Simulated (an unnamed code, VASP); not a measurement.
# Cu8O in VASP and in the unnamed code

POSCAR

```
Cu8O
1.0
    3.0686082194     -3.0994437208      0.0000000000
    3.0686082194      3.0994437208      0.0000000000
    0.0000000000      0.0000000000      5.4254151790
Cu O
8 1
Direct
    0.7901845231      0.7901845231      0.5000000000
    0.2098154769      0.2098154769      0.5000000000
    0.8123611555      0.8123611555      0.0000000000
    0.1876388445      0.1876388445      0.0000000000
    0.2772003172      0.7227996828      0.2738284765
    0.2772003172      0.7227996828      0.7261715235
    0.7227996828      0.2772003172      0.7261715235
    0.7227996828      0.2772003172      0.2738284765
    0.5000000000      0.5000000000      0.0000000000
```

Contents of INCAR.step1:

```
SYSTEM = Cu8O
PREC     = Accurate       ! precision mode
ENCUT    = 520            ! plane-wave cutoff, eV
ISMEAR   = 0              ! smearing method
SIGMA    = 0.15           ! smearing width, eV
LREAL    = .False.        ! projectors in reciprocal space
LASPH    = .True.         ! aspherical terms in the spheres
NELM     = 80             ! most SCF steps
NBANDS   = 57             ! bands
GGA      = PE             ! functional
ALGO     = Normal         ! electronic algorithm
EDIFF    = 1E-4           ! SCF threshold, eV
LWAVE    = .True.         ! write WAVECAR
LCHARG   = .False.        ! write CHGCAR
KPAR     = 2
```

The input INCAR.step2:

```
SYSTEM = Cu8O
PREC     = Accurate       ! precision mode
ENCUT    = 520            ! plane-wave cutoff, eV
EDIFF    = 1E-7           ! SCF threshold, eV
ISMEAR   = 0              ! smearing method
SIGMA    = 0.15           ! smearing width, eV
LREAL    = .False.        ! projectors in reciprocal space
LASPH    = .True.         ! aspherical terms in the spheres
NELM     = 80             ! most SCF steps
ALGO     = Normal         ! electronic algorithm
ISIF     = 2              ! what is computed and relaxed
LWAVE    = .False.        ! write WAVECAR
LCHARG   = .False.        ! write CHGCAR
METAGGA  = R2SCAN         ! meta-GGA
LMIXTAU  = .True.       
NBANDS   = 57             ! bands
ISTART   = 1            
KPAR     = 2
```

KPOINTS

```
regular mesh
0
Gamma
  10 10 8
  0 0 0
```

Input for the unnamed code:

```yaml
crystal:
  lattice:
    - [3.0686082194, -3.0994437208, 0.0]
    - [3.0686082194, 3.0994437208, 0.0]
    - [0.0, 0.0, 5.425415179]
  atoms:
    - { symbol: Cu, position: [0.7901845231, 0.7901845231, 0.5] }
    - { symbol: Cu, position: [0.2098154769, 0.2098154769, 0.5] }
    - { symbol: Cu, position: [0.8123611555, 0.8123611555, 0.0] }
    - { symbol: Cu, position: [0.1876388445, 0.1876388445, 0.0] }
    - { symbol: Cu, position: [0.2772003172, 0.7227996828, 0.2738284765] }
    - { symbol: Cu, position: [0.2772003172, 0.7227996828, 0.7261715235] }
    - { symbol: Cu, position: [0.7227996828, 0.2772003172, 0.7261715235] }
    - { symbol: Cu, position: [0.7227996828, 0.2772003172, 0.2738284765] }
    - { symbol: O, position: [0.5, 0.5, 0.0] }
basis:
  ecutwfc: 500
kpoints:
  mp_grid: { grid: [10, 10, 8] }
hamiltonian:
  xc: r2scan
scf:
  occupations: { method: gaussian, width: 0.15 }
output:
  forces: true
  stress: true
  eigenvalues: true
  write_density: true
  write_potential: true
  elf: true
  volumetric_format: npy
```

Alike in both runs: task single point; functional r2SCAN; k mesh 10 × 10 × 8; occupations gaussian, width 0.15 eV; no spin polarisation.

```csv
,VASP,unnamed code
version,VASP 6.6.1,unnamed code
potentials or method,"VASP PAW PBE potentials, release 64 (Cu, O)","scalar-relativistic, plane waves, PAW"
plane-wave cutoff (eV),520,500
valence electrons in the cell,94,158
```

VASP gave:

* gap on the k mesh at the Fermi level (eV): none
* pressure (GPa): 0.6
* traceless stress, the component that is largest in VASP (GPa): 0.21
* rms of the force components (eV/Å): 0.009

Task: What did the unnamed code give for the same quantities?

Result: gap on the k mesh at the Fermi level (eV): none; pressure (GPa): 0.0; traceless stress, the component that is largest in VASP (GPa): 0.05; rms of the force components (eV/Å): 0.006.

VASP's potentials were made for PBE, not for r2SCAN. Atom by atom the forces differ by 0.008 eV/Å (rms over components). A gap of «none» marks a metal or a gap that the smearing closes. VASP's potentials hold 94 valence electrons a cell and the unnamed code's 158, so a difference there can come from the potentials and not from the codes.

How long it took:

|  | VASP | unnamed code |
| --- | --- | --- |
| wall time | not given | 135 s |
| run on | 2 cores (one MPI rank each) | 2 threads |
| processor | Intel Xeon 6975P-C (Granite Rapids) | virtual AMD Turin (Zen 5) |
| launch command | `mpirun -np 2 vasp_std > vasp.out` | `dft run input.yaml --threads 2 --pin off --max-ram 5120MiB --backend cpu --events-out ev --progress --plain --runs-dir out` |

Each time is that of a single run on a shared host, so it is rough. A time includes anything else that the run computed. The unnamed code was a development build.
